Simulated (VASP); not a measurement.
Wanted: the native input for a VASP 6.6.1 run.

| Property | Result |
| --- | --- |
| Task | single point |
| Functional | PBE |
| Potentials or basis | VASP PAW PBE potentials, release 64 (B, As) |
| Cutoff | 500 eV |
| k mesh | 10 × 10 × 10 |
| Occupations | gaussian, width 0.02 eV |
| Spin | no spin polarisation |
| Dipole correction | no |
| Further INCAR settings | ALGO = Normal; EDIFF = 1e-06; NBANDS = 11 |

The structure of BAs lies in POSCAR:

```
BAs
1.0
    0.0000000000      2.4517099496      2.4517099496
    2.4517099496      0.0000000000      2.4517099496
    2.4517099496      2.4517099496      0.0000000000
B As
1 1
Direct
    0.0000000000      0.0000000000      0.0000000000
    0.2500000000      0.2500000000      0.2500000000
```

The input as run:

INCAR

```
SYSTEM = BAs
  ALGO = Normal
  EDIFF = 1E-6
  ENCUT = 500
  GGA = PE
  GGA_COMPAT = .False.
  ISIF = 2
  ISMEAR = 0
  LASPH = .True.
  LCHARG = .False.
  LREAL = .False.
  LWAVE = .False.
  NBANDS = 11
  NELM = 120
  PREC = Accurate
  SIGMA = 0.02
```

KPOINTS

```
k-points
0
Gamma
  10 10 10
  0 0 0
```

Potentials or basis: VASP PAW PBE potentials, release 64 (B, As).

Run with:

```sh
$ cat potpaw_PBE.64/B/POTCAR potpaw_PBE.64/As/POTCAR > POTCAR
$ mpirun -np 1 vasp_std > vasp.out
```

It gave:

```yaml
Pressure: -6.3 GPa
Band_gap_on_the_k_mesh: 1.25 eV (least direct gap 3.18 eV)
```

Caveat: the cell stands under tension.

It took 14 s on 1 thread of Intel Xeon 8481C, on a shared host, peak memory 0.16 GiB.
